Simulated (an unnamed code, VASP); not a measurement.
# Two plane-wave programs on Mg2B3

```
Mg B
1.0
     4.29169    0.00000    0.00000
     0.00000    4.29169    0.00000
     0.00000    0.00000    4.29169
Mg B
2 3
Direct
  0.50000 0.50000 0.50000
  0.00000 0.00000 0.00000
  0.00000 0.50000 0.50000
  0.50000 0.00000 0.50000
  0.50000 0.50000 0.00000
```

Alike in both runs: task single point; functional PBE; k mesh 10 × 10 × 10; occupations gaussian, width 0.1 eV; no spin polarisation.

|  | VASP | unnamed code |
| --- | --- | --- |
| version | VASP 6.6.1 | unnamed code |
| potentials or method | VASP PAW PBE potentials, release 64 (Mg, B) | scalar-relativistic, plane waves, PAW |
| plane-wave cutoff (eV) | 600 | 450 |
| valence electrons in the cell | 13 | 29 |

The unnamed code gave:

* gap on the k mesh at the Fermi level (eV): none
* pressure (GPa): 0.0

Estimate VASP's values.

gap on the k mesh at the Fermi level (eV): none; pressure (GPa): 0.1.

A gap of «none» marks a metal or a gap that the smearing closes. With one functional, cell and mesh, what is left measures potentials, basis and numerics. VASP's potentials hold 13 valence electrons a cell and the unnamed code's 29, so a difference there can come from the potentials and not from the codes.

Cost of the runs:

|  | VASP | unnamed code |
| --- | --- | --- |
| wall time | not given | 3.6 s |
| run on | 1 core | 1 thread |
| processor | Intel Xeon 8259CL | Arm Neoverse V2 |
| launch command | `mpirun -np 1 vasp_std > vasp.out` | `dft run input.yaml --threads 1 --pin off --max-ram 2560MiB --backend cpu --events-out ev --progress --plain --runs-dir out` |

Each time is that of a single run on a shared host, so it is rough. A run may also have computed things that aren't shown. The unnamed code was a development build.
